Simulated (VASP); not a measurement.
Here is a VASP 6.6.1 calculation.

Contents of INCAR:

```
ALGO = Normal
EDIFF = 1E-7
EDIFFG = -0.01
ENCUT = 500
GGA = PE
GGA_COMPAT = False
IBRION = 2
ISIF = 3
ISMEAR = 0
LASPH = True
LCHARG = False
LREAL = False
LWAVE = False
NELM = 120
NELMIN = 4
NSW = 100
PREC = Accurate
SIGMA = 0.02
```

File KPOINTS:

```
k-points
0
Gamma
  12 12 4
```

POSCAR

```
Hg
1.0
    3.1217354593     -1.8045865800      0.0000000000
    3.1217354593      1.8045865800      0.0000000000
   -2.0874657820      0.0000000000      8.4440744872
Hg
3
Direct
    0.7775275200      0.7775275200      0.3362887300
    0.2224724800      0.2224724800      0.6637112700
    0.0000000000      0.0000000000      0.0000000000
```

Potentials or basis: VASP PAW PBE potentials, release 64 (Hg).

Command:

```bash
$ cat potpaw_PBE.64/Hg/POTCAR > POTCAR
$ mpirun -np 1 vasp_std > vasp.out
```

Problem. What does it give for the space group after relaxing (to 0.1 Å)?

Solution. R-3m (No. 166).

Problem. What does it give for the relaxed volume?

Solution. 31.66 Å³/atom.

Final structure:
```xyz
3
Lattice="3.1200 -1.8035 -0.0004 3.1200 1.8035 -0.0004 -2.0873 0.0000 8.4403" Properties=species:S:1:pos:R:3 pbc="T T T"
Hg    4.1499    0.0000    2.8378
Hg    0.0028    0.0000    5.6018
Hg    0.0000    0.0000    0.0000
```

The PBE cell relaxation behind this (3 atoms in its input) needed 5.5 min of wall time on one MPI rank of Intel Xeon Platinum 8259CL (Skylake/Cascade Lake). The host was shared, so the time is rough.
